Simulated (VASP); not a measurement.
# B4PdRu2 (P6/mmm) in VASP: a series of runs

B4PdRu2 is run at these levels: PBE; tasks: relaxation of cell and atoms, single point.

All numbers are computed with VASP 6.6.1; they aren't measurements. Logs are shortened: lines on timing, memory, paths and dates and some standing lists are left out, and cuts for length are marked.

**1. The cell of the first run**

Symmetry: P6/mmm, No. 191, hexagonal system. The conventional cell has a = 4.575 Å, b = 4.575 Å, c = 4.173 Å, α = 90.00°, β = 90.00°, γ = 120.00°. Within 1.8 Å of B (site symmetry mmm) lie 2 Ru at 1.32 Å. Within 2.8 Å of B (site symmetry 6/mmm) lie 2 Pd at 2.09 Å and 6 B at 2.29 Å and 6 Ru at 2.64 Å. Ru (site symmetry -6m2) has 3 B at 1.32 Å within 1.8 Å. Within 2.8 Å of Pd (site symmetry 6/mmm) lie 2 B at 2.09 Å.

The cell was generated, and may not be a known phase.

**2. Relaxation of cell and atoms, PBE**

Input file INCAR:

```
PREC = Accurate ; ENCUT = 500
EDIFF = 1E-7 ; ISMEAR = 0
SIGMA = 0.2 ; LREAL = False
LASPH = True ; NELM = 120
ALGO = Normal ; ISIF = 3
LWAVE = False ; LCHARG = False
GGA = PE ; IBRION = 2
NSW = 36 ; EDIFFG = -0.08
GGA_COMPAT = False ; NELMIN = 4
```

Input file KPOINTS:

```
regular mesh
0
Gamma
  4 4 4
```

Input file POSCAR:

```
B4PdRu2
1.0
    4.5750139000      0.0000000000      0.0000000000
   -2.2875069500      3.9620782600      0.0000000000
    0.0000000000      0.0000000000      4.1729672600
B Ru Pd
4 2 1
Direct
    0.5000000000      0.0000000000      0.5000000000
    0.0000000000      0.5000000000      0.5000000000
    0.5000000000      0.5000000000      0.5000000000
    0.0000000000      0.0000000000      0.5000000000
    0.3333333300      0.6666666700      0.5000000000
    0.6666666700      0.3333333300      0.5000000000
    0.0000000000      0.0000000000      0.0000000000
```

Potentials or basis: VASP PAW PBE potentials, release 64 (B, Ru_pv, Pd).

Launch:

```
$ cat potpaw_PBE.64/B/POTCAR potpaw_PBE.64/Ru_pv/POTCAR potpaw_PBE.64/Pd/POTCAR > POTCAR
$ mpirun -np 1 vasp_std > vasp.out
```

OUTCAR:

```text
PREC = Accurate
   ENCUT = 500
   EDIFF = 1E-7
   ISMEAR = 0
   LREAL = False
   LASPH = True
   NELM = 120
   ISIF = 3
   GGA = PE
   IBRION = 2
   NSW = 36
   EDIFFG = -0.08
   NELMIN = 4

 ion  position               nearest neighbor table
   1  0.500  0.000  0.500-   5 1.32   6 1.32
   2  0.000  0.500  0.500-   5 1.32   6 1.32
   3  0.500  0.500  0.500-   5 1.32   6 1.32
   4  0.000  0.000  0.500-   7 2.09   7 2.09   5 2.64   6 2.64   5 2.64   6 2.64   6 2.64   5 2.64

   5  0.333  0.667  0.500-   1 1.32   2 1.32   3 1.32   6 2.64   4 2.64   6 2.64   4 2.64   4 2.64
                             6 2.64   7 3.37   7 3.37   7 3.37   7 3.37   7 3.37   7 3.37
   6  0.667  0.333  0.500-   1 1.32   2 1.32   3 1.32   5 2.64   4 2.64   5 2.64   4 2.64   4 2.64
                             5 2.64   7 3.37   7 3.37   7 3.37   7 3.37   7 3.37   7 3.37
   7  0.000  0.000  0.000-   4 2.09   4 2.09   6 3.37   5 3.37   5 3.37   6 3.37   5 3.37   5 3.37
                             6 3.37   6 3.37   6 3.37   6 3.37   5 3.37   5 3.37

 -----------------------------------------------------------------------------
|                                                                             |
|           W    W    AA    RRRRR   N    N  II  N    N   GGGG   !!!           |
|           W    W   A  A   R    R  NN   N  II  NN   N  G    G  !!!           |
|           W    W  A    A  R    R  N N  N  II  N N  N  G       !!!           |
|           W WW W  AAAAAA  RRRRR   N  N N  II  N  N N  G  GGG   !            |
|           WW  WW  A    A  R   R   N   NN  II  N   NN  G    G                |
|           W    W  A    A  R    R  N    N  II  N    N   GGGG   !!!           |
|                                                                             |
|     The distance between some ions is very small. Please check the          |
|     nearest-neighbor list in the OUTCAR file.                               |
|     I HOPE YOU KNOW WHAT YOU ARE DOING!                                     |
|                                                                             |
 -----------------------------------------------------------------------------

  LATTYP: Found a hexagonal cell.
 ALAT       =     4.5750139000
 C/A-ratio  =     0.9121212200

  Lattice vectors:

 A1 = (   4.5750139000,   0.0000000000,   0.0000000000)
 A2 = (  -2.2875069500,   3.9620782600,   0.0000000000)
 A3 = (   0.0000000000,   0.0000000000,   4.1729672600)

Analysis of symmetry for initial positions (statically):
=====================================================================
 Subroutine PRICEL returns:
 Original cell was already a primitive cell.

 Routine SETGRP: Setting up the symmetry group for a
 hexagonal supercell.

 Subroutine GETGRP returns: Found 24 space group operations
 (whereof 24 operations were pure point group operations)
 out of a pool of 24 trial point group operations.

The static configuration has the point symmetry D_6h.

Analysis of symmetry for dynamics (positions and initial velocities):
=====================================================================
 Subroutine PRICEL returns:
 Original cell was already a primitive cell.

 Routine SETGRP: Setting up the symmetry group for a
 hexagonal supercell.

 Subroutine GETGRP returns: Found 24 space group operations
 (whereof 24 operations were pure point group operations)
 out of a pool of 24 trial point group operations.

The dynamic configuration has the point symmetry D_6h.

 Subroutine INISYM returns: Found 24 space group operations
 (whereof 24 operations are pure point group operations),
 and found     1 'primitive' translations

----------------------------------------------------------------------------------------

                                     Primitive cell

  volume of cell :      75.6416

  direct lattice vectors                    reciprocal lattice vectors
     4.575013900  0.000000000  0.000000000     0.218578571  0.126196397  0.000000000
    -2.287506950  3.962078260  0.000000000     0.000000000  0.252392793  0.000000000
     0.000000000  0.000000000  4.172967260     0.000000000  0.000000000  0.239637634

  length of vectors
     4.575013900  4.575013900  4.172967260     0.252392793  0.252392793  0.239637634

  position of ions in fractional coordinates (direct lattice)
     0.500000000  0.000000000  0.500000000
     0.000000000  0.500000000  0.500000000
     0.500000000  0.500000000  0.500000000
     0.000000000  0.000000000  0.500000000
     0.333333330  0.666666670  0.500000000
     0.666666670  0.333333330  0.500000000
     0.000000000  0.000000000  0.000000000

  ion indices of the primitive-cell ions
   primitive index   ion index
                 1           1
                 2           2
                 3           3
                 4           4
                 5           5
                 6           6
                 7           7

----------------------------------------------------------------------------------------

 KPOINTS: regular mesh

Automatic generation of k-mesh.
 Grid dimensions read from file:
 generate k-points for:    4    4    4

 Generating k-lattice:

  Cartesian coordinates                     Fractional coordinates (reciprocal lattice)
     0.054644643  0.031549099  0.000000000     0.250000000  0.000000000  0.000000000
     0.000000000  0.063098198  0.000000000     0.000000000  0.250000000  0.000000000
     0.000000000  0.000000000  0.059909408     0.000000000  0.000000000  0.250000000

  Length of vectors
     0.063098198  0.063098198  0.059909408

  Shift w.r.t. Gamma in fractional coordinates (k-lattice)
     0.000000000  0.000000000  0.000000000

 Subroutine IBZKPT returns following result:
 ===========================================

 Found     12 irreducible k-points:

 Following reciprocal coordinates:
            Coordinates               Weight
  0.000000  0.000000  0.000000      1.000000
  0.250000  0.000000  0.000000      6.000000
  0.500000  0.000000  0.000000      3.000000
  0.250000  0.250000  0.000000      6.000000
  0.000000  0.000000  0.250000      2.000000
  0.250000  0.000000  0.250000     12.000000
  0.500000  0.000000  0.250000      6.000000
  0.250000  0.250000  0.250000     12.000000
  0.000000  0.000000  0.500000      1.000000
  0.250000  0.000000  0.500000      6.000000
  0.500000  0.000000  0.500000      3.000000
  0.250000  0.250000  0.500000      6.000000
   k-points           NKPTS =     12   k-points in BZ     NKDIM =     12   number of bands    NBANDS=     30
   number of dos      NEDOS =    301   number of ions     NIONS =      7
   total plane-waves  NPLWV =  38880
   dimension x,y,z NGX =    36 NGY =   36 NGZ =   30
   dimension x,y,z NGXF=    72 NGYF=   72 NGZF=   60
   ions per type =               4   2   1
   NGX,Y,Z   is equivalent  to a cutoff of  13.08, 13.08, 11.95 a.u.
   NGXF,Y,Z  is equivalent  to a cutoff of  26.16, 26.16, 23.90 a.u.
 SYSTEM =  unknown system
   PREC   = accura    normal or accurate (medium, high low for compatibility)
   ISTART =      0    job   : 0-new  1-cont  2-samecut
   ICHARG =      2    charge: 1-file 2-atom 10-const
   ISPIN  =      1    spin polarized calculation?
   LNONCOLLINEAR =      F non collinear calculations
   LSORBIT =      F    spin-orbit coupling
   LASPH  =      T    aspherical Exc in radial PAW
   ENCUT  =  500.0 eV  36.75 Ry    6.06 a.u.   8.34  8.34  7.61*2*pi/ulx,y,z
   NELM   =    120;   NELMIN=  4; NELMDL= -5     # of ELM steps
   EDIFF  = 0.1E-06   stopping-criterion for ELM
   LREAL  =      F    real-space projection
   EDIFFG = -.8E-01   stopping-criterion for IOM
   NSW    =     36    number of steps for IOM
   IBRION =      2    ionic relax: 0-MD 1-quasi-New 2-CG
   NFREE  =      1    steps in history (QN), initial steepest desc. (CG)
   ISIF   =      3    stress and relaxation
   ISYM   =      2    0-nonsym 1-usesym 2-fastsym
   POTIM  = 0.5000    time-step for ionic-motion
   TEBEG  =    0.0;   TEEND  =   0.0 temperature during run
   PSTRESS=    0.0 pullay stress
   NELECT =      50.0000    total number of electrons
   NUPDOWN=      -1.0000    fix difference up-down
   EMIN   =  10.00;   EMAX   =-10.00  energy-range for DOS
   EFERMI =   0.00;   METHOD = LEGACY
   ISMEAR =     0;   SIGMA  =   0.20  broadening in eV -4-tet -1-fermi 0-gaus
   EFERMI_NEDOS =   21; number of points for ismear=-14 and -15
   IALGO  =     38    algorithm
   IMIX   =      4    mixing-type and parameters
     AMIX     =   0.40;   BMIX     =  1.00
     AMIX_MAG =   1.60;   BMIX_MAG =  1.00
  volume/ion in A,a.u.               =      10.81        72.92
  Fermi-wavevector in a.u.,A,eV,Ry     =   1.426083  2.694905 27.670326  2.033712
  Thomas-Fermi vector in A             =   2.546398
   LORBIT       =      0    0 simple, 1 ext, 2 COOP (PROOUT), +10 PAW based schemes
   GGA     = PE    functional components
   LHFCALC =     F    Hartree Fock is set to
   AEXX    =    0.0000 exact exchange contribution
   IVDW    =     0    specifies the selected vdW correction
   LEPSILON=     F    determine dielectric tensor
   LRPA    =     F    only Hartree local field effects (RPA)
 conjugate gradient relaxation of ions
 non-spin polarized calculation
 Gauss-broadening in eV      SIGMA  =   0.20
  energy-cutoff  :      500.00
  volume of cell :       75.64
 maximum number of plane-waves:      1941
 NGX is ok and might be reduce to    36

--------------------------------------- Ionic step        1  -------------------------------------------

 number of electron      49.9999993 magnetization

 Free energy of the ion-electron system (eV)
  ---------------------------------------------------
  ext. energy  EPLUGINS =         0.00000000
  ---------------------------------------------------
  free energy    TOTEN  =        14.11145778 eV

  energy without entropy =       14.14245653  energy(sigma->0) =       14.12695716

 E-fermi :   8.8549     XC(G=0): -11.7890

 val. band max:        8.7767960554   @ k =   0.5000   0.0000   0.0000
 cond. band min:       8.8721070727   @ k =   0.0000   0.0000   0.2500
 fundamental gap:      0.0953110173
 Fermi energy:         8.8548739654
[... 913 lines left out ...]
  FREE ENERGIE OF THE ION-ELECTRON SYSTEM (eV)
  ---------------------------------------------------
  free  energy   TOTEN  =       -31.9477951129 eV

  energy  without entropy=      -31.8315464164  energy(sigma->0) =      -31.88967076

[... ionic steps 4 to 10 ...]

--------------------------------------- Ionic step       11  -------------------------------------------

 number of electron      50.0000038 magnetization

------------------------ aborting loop because EDIFF is reached ----------------------------------------
[... 77 lines left out ...]
--------------------------------------- Ionic step       13  -------------------------------------------

 number of electron      50.0000020 magnetization

 Free energy of the ion-electron system (eV)
  ---------------------------------------------------
  ext. energy  EPLUGINS =         0.00000000
  ---------------------------------------------------
  free energy    TOTEN  =       -37.81349994 eV

  energy without entropy =      -37.77040002  energy(sigma->0) =      -37.79194998

 E-fermi :   2.1135     XC(G=0):  -9.0774

 val. band max:        2.0346063937   @ k =   0.2500   0.0000   0.5000
 cond. band min:       2.1311746343   @ k =   0.2500   0.2500   0.5000
 fundamental gap:      0.0965682407
 Fermi energy:         2.1135355462
[... 428 lines left out ...]
  FREE ENERGIE OF THE ION-ELECTRON SYSTEM (eV)
  ---------------------------------------------------
  free  energy   TOTEN  =       -37.8134999427 eV

  energy  without entropy=      -37.7704000242  energy(sigma->0) =      -37.79194998

 reached required accuracy - stopping structural energy minimisation
```

Wall time 11 min (1 thread of Intel Xeon 8481C, shared host); peak memory 0.21 GiB.

Results:

```
Free energy                           : -37.8135 eV
Relaxed volume                        : 20.42 Å³/atom
Relaxed cell                          : a = 6.570 Å, b = 6.570 Å, c = 3.825 Å, α = 90.00°, β = 90.00°, γ = 120.00°
Space group after relaxing (to 0.1 Å) : P6/mmm (No. 191)
Pressure after relaxing               : 0.0 GPa
Band gap on the k mesh                : zero (bands 25 and 26 overlap by 1.29 eV)
```

Final structure:
```cif
data_structure
_symmetry_space_group_name_H-M 'P 1'
_symmetry_Int_Tables_number 1
_cell_length_a 6.5697
_cell_length_b 6.5697
_cell_length_c 3.8247
_cell_angle_alpha 90.000
_cell_angle_beta 90.000
_cell_angle_gamma 120.000
_cell_volume 142.96
loop_
_atom_site_label
_atom_site_type_symbol
_atom_site_fract_x
_atom_site_fract_y
_atom_site_fract_z
_atom_site_occupancy
B1 B 0.50000 0.00000 0.50000 1
B2 B 0.00000 0.50000 0.50000 1
B3 B 0.50000 0.50000 0.50000 1
B4 B 0.00000 0.00000 0.50000 1
Ru1 Ru 0.33333 0.66667 0.50000 1
Ru2 Ru 0.66667 0.33333 0.50000 1
Pd1 Pd 0.00000 0.00000 0.00000 1
```

Levels at points of the mesh, in eV from the Fermi level:
| k point | band 21 | band 22 | band 23 | band 24 | band 25 | band 26 | band 27 | band 28 | band 29 | band 30 |
| --- | --- | --- | --- | --- | --- | --- | --- | --- | --- | --- |
| (0.00, 0.00, 0.00) | -0.92 | -0.92 | -0.84 | -0.52 | -0.50 | -0.50 | 0.46 | 0.46 | 0.86 | 2.18 |
| (0.50, 0.00, 0.00) | -1.58 | -1.24 | -1.10 | -0.73 | -0.47 | 0.62 | 0.78 | 1.11 | 1.61 | 1.79 |
| (0.00, 0.00, 0.50) | -1.81 | -0.89 | -0.89 | 0.72 | 0.79 | 0.79 | 0.87 | 0.87 | 1.24 | 1.83 |
| (0.50, 0.00, 0.50) | -1.96 | -0.96 | -0.76 | -0.32 | 0.07 | 0.64 | 0.72 | 1.69 | 1.85 | 2.09 |

Caveat: the k points lie up to 0.41 Å⁻¹ apart in the final cell, too coarse for converged energies and pressures of a metal; the volume moved by over 15 % at a fixed basis, so the end points are rough.

**3. Single point, PBE**

This run uses another cell than the first one, of 11.60 Å³/atom.

Input file INCAR:

```
SYSTEM = B4PdRu2
PREC = Accurate ; ENCUT = 500
EDIFF = 1E-6 ; ISMEAR = 0
SIGMA = 0.2 ; LREAL = .False.
LASPH = .True. ; NELM = 120
ALGO = Normal ; ISIF = 2
LWAVE = .False. ; LCHARG = .True.
GGA = PE ; LELF = .True.
LVHAR = .True. ; NBANDS = 34
GGA_COMPAT = .False.
```

Input file KPOINTS:

```
regular mesh
0
Gamma
  5 5 3
  0 0 0
```

Input file POSCAR:

```
B4PdRu2
1.0
    3.9752922320      0.0000000000      0.0000000000
   -1.9876461160      3.4427040604      0.0000000000
    0.0000000000      0.0000000000      5.9335506391
B Ru Pd
4 2 1
Direct
    0.0000000000      0.0000000000      0.6393235817
    0.0000000000      0.0000000000      0.3606764183
    0.3333333333      0.6666666667      0.0000000000
    0.6666666667      0.3333333333      0.0000000000
    0.3333333333      0.6666666667      0.5000000000
    0.6666666667      0.3333333333      0.5000000000
    0.0000000000      0.0000000000      0.0000000000
```

Potentials or basis: VASP PAW PBE potentials, release 64 (B, Ru_pv, Pd).

Launch:

```
$ cat potpaw_PBE.64/B/POTCAR potpaw_PBE.64/Ru_pv/POTCAR potpaw_PBE.64/Pd/POTCAR > POTCAR
$ mpirun -np 1 vasp_std > vasp.out
```

It took 58 s on 1 thread of Intel Xeon 8481C, shared host; peak memory 0.2 GiB.

The run converged. Its results:

```yaml
Free_energy: -43.4285 eV
Pressure: 0.2 GPa
Largest_force: 0.013 eV/Å
Band_gap_on_the_k_mesh: zero (bands 25 and 26 overlap by 1.37 eV)
```

Forces on the atoms (eV/Å):
```
B    0.000  0.000  0.013
B    0.000  0.000 -0.013
B    0.000  0.000  0.000
B    0.000  0.000  0.000
Ru   0.000  0.000  0.000
Ru   0.000  0.000  0.000
Pd   0.000  0.000  0.000
```

Stress tensor (GPa, compression positive):
```
0.25 0.00 0.00
0.00 0.25 0.00
0.00 0.00 0.04
```

Levels at points of the mesh, in eV from the Fermi level:
```tsv
k point	band 23	band 24	band 25	band 26	band 27	band 28
(0.00, 0.00, 0.00)	-1.00	-1.00	0.80	1.42	2.09	2.09
```

Caveat: the k points lie up to 0.37 Å⁻¹ apart, too coarse for converged energies and pressures of a metal.

**4. Relaxation of cell and atoms, PBE**

This run uses another cell than the first one, of 12.27 Å³/atom.

Input file INCAR:

```
PREC = Accurate
ENCUT = 500
EDIFF = 1E-7
ISMEAR = 0
SIGMA = 0.2
LREAL = False
LASPH = True
NELM = 120
ALGO = Normal
ISIF = 3
LWAVE = False
LCHARG = False
GGA = PE
IBRION = 2
NSW = 36
EDIFFG = -0.08
GGA_COMPAT = False
NELMIN = 4
```

Input file KPOINTS:

```
regular mesh
0
Gamma
  4 4 3
```

Input file POSCAR:

```
B4PdRu2
1.0
    4.2436520800      0.0000000000      0.0000000000
   -2.1218260400      3.6751105100      0.0000000000
    0.0000000000      0.0000000000      5.5064906300
B Ru Pd
4 2 1
Direct
    0.0000000000      0.0000000000      0.1548303100
    0.0000000000      0.0000000000      0.8451696900
    0.3333333300      0.6666666700      0.5000000000
    0.6666666700      0.3333333300      0.5000000000
    0.3333333300      0.6666666700      0.0000000000
    0.6666666700      0.3333333300      0.0000000000
    0.0000000000      0.0000000000      0.5000000000
```

Launch:

```
$ cat potpaw_PBE.64/B/POTCAR potpaw_PBE.64/Ru_pv/POTCAR potpaw_PBE.64/Pd/POTCAR > POTCAR
$ mpirun -np 1 vasp_std > vasp.out
```

Wall time 2.5 min (1 thread of Intel Xeon 8481C, shared host); peak memory 0.21 GiB.

It converged, with:

```yaml
Free_energy: -43.2154 eV
Relaxed_volume: 11.60 Å³/atom
Relaxed_cell: a = 3.991 Å, b = 3.991 Å, c = 5.883 Å, α = 90.00°, β = 90.00°, γ = 120.00°
Space_group_after_relaxing_to_0.1_Å: P6/mmm (No. 191)
Energy_gained_by_relaxing: 213.2 meV/atom
Ionic_steps: 8
Pressure_after_relaxing: -0.1 GPa
Largest_force_after_relaxing: 0.059 eV/Å
Band_gap_on_the_k_mesh: zero (bands 25 and 26 overlap by 1.08 eV)
```

Forces in eV/Å, atoms in the order of the input:
```
B    0.000  0.000  0.059
B    0.000  0.000 -0.059
B    0.000  0.000  0.000
B    0.000  0.000  0.000
Ru   0.000  0.000  0.000
Ru   0.000  0.000  0.000
Pd   0.000  0.000  0.000
```

Stress tensor (GPa, compression positive):
```
-0.31  0.00  0.00
 0.00 -0.31  0.00
 0.00  0.00  0.24
```

Step by step:
```csv
step,energy change (eV),largest force (eV/Å),pressure (GPa),volume (Å³)
1,0.0000,4.8490,-10.90,85.88
2,0.5880,14.6188,27.32,75.50
3,-1.2417,2.0313,-1.24,80.68
4,-1.3554,0.2828,10.86,77.83
5,-1.4565,0.2027,4.61,79.06
6,-1.4790,0.3950,-2.68,81.99
7,-1.4873,0.2124,-0.28,80.96
8,-1.4925,0.0590,-0.13,81.17
```

Final structure:
```xyz
7
Lattice="3.9914 0.0000 0.0000 -1.9957 3.4567 0.0000 0.0000 0.0000 5.8833" Properties=species:S:1:pos:R:3 pbc="T T T"
B     0.0000    0.0000    0.8101
B     0.0000    0.0000    5.0732
B     0.0000    2.3045    2.9416
B     1.9957    1.1522    2.9416
Ru    0.0000    2.3045    5.8833
Ru    1.9957    1.1522    0.0000
Pd    1.9957    3.4567    2.9416
```

Levels at points of the mesh, in eV from the Fermi level:
```tsv
k point	band 21	band 22	band 23	band 24	band 25	band 26	band 27	band 28	band 29	band 30
(0.00, 0.00, 0.00)	-1.72	-1.20	-0.84	-0.84	0.99	1.58	2.16	2.24	2.24	2.71
(0.50, 0.00, 0.00)	-1.52	-1.30	-0.53	-0.16	-0.07	0.63	0.66	1.18	1.26	1.43
```

Caveat: the k points lie up to 0.45 Å⁻¹ apart in the final cell, too coarse for converged energies and pressures of a metal; the relaxation stopped at a loose force limit of 0.08 eV/Å, so its end isn't a converged minimum.

(Continued in part 2 of 2.)

The gap in the log of VASP goes by the Fermi energy; the results here count the filled bands.